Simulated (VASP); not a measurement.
C, 2 atoms in the cell. The cell holds a slab with vacuum, 2 atoms: a = 2.458 Å, b = 2.458 Å, c = 26.730 Å, α = 90.00°, β = 90.00°, γ = 120.00°. 

```yaml
Program: VASP 6.6.1
Task: single point
Functional: PBEsol
Dispersion: D3(BJ)
Potentials_or_basis: VASP PAW PBE potentials, release 64 (C)
Cutoff: 520 eV
k_mesh: 15 × 15 × 1
Occupations: gaussian, width 0.04 eV
Spin: no spin polarisation
Dipole_correction: yes
Further_INCAR_settings: ALGO = Normal; EDIFF = 1e-06; NBANDS = 11; NELMDL = -8
```

Potentials or basis: VASP PAW PBE potentials, release 64 (C).

Command:

```sh
$ cat potpaw_PBE.64/C/POTCAR > POTCAR
$ mpirun -np 1 vasp_std > vasp.out
```

Hardware: 1 thread of Intel Xeon 8481C, on a shared host.

Question: Estimate the wall time of this run.

Answer: Run time: 57 s on 1 thread of Intel Xeon 8481C (shared host), peak memory 0.24 GiB. Counts: scf iterations 23, k points 27.
